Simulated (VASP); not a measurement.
The system is ZrTeSe, a slab with vacuum.

```
CELL_PARAMETERS angstrom
3.82743 0.00000 0.00000
-1.91372 3.31466 0.00000
0.00000 0.00000 31.62931
ATOMIC_POSITIONS crystal
Zr 0.33333 0.66667 0.28868
Se 0.66667 0.33333 0.33785
Te 0.66667 0.33333 0.22711
```

Base run:

- Program: VASP 6.6.1
- Functional: PBE
- Potentials or basis: VASP PAW PBE potentials, release 64 (Zr_sv, Se, Te)
- Cutoff: 520 eV
- k mesh: 6 × 6 × 1
- Occupations: gaussian, width 0.01 eV
- Spin: no spin polarisation

Its results: band gap on the k mesh 0.52 eV, indirect (least direct gap 0.82 eV); largest force 0.188 eV/Å.

Problem. The run is repeated on the same cell with these changes: functional from PBE to r2SCAN. What comes out?

Solution. Band gap on the k mesh 0.79 eV, indirect (least direct gap 1.13 eV); largest force 0.006 eV/Å.

r2SCAN gives the wider gap, since meta-GGAs in the generalised Kohn-Sham scheme recover part of the derivative discontinuity.

Caveats: spin-orbit coupling is left out, which moves the levels of the heavy elements; the PAW data sets were made with another functional, which shifts forces and pressure a little (some runs).

A k mesh can miss the band edges.

Wall times with 3 atoms in the input: PBE single point, 79 s; r2SCAN single point, 4.7 min. They ran on one MPI rank of Intel Xeon 6975P-C (Granite Rapids). Launch command: `mpirun -np 1 vasp_std > vasp.out`. This isn't a like-for-like benchmark. The hosts were shared with other jobs.
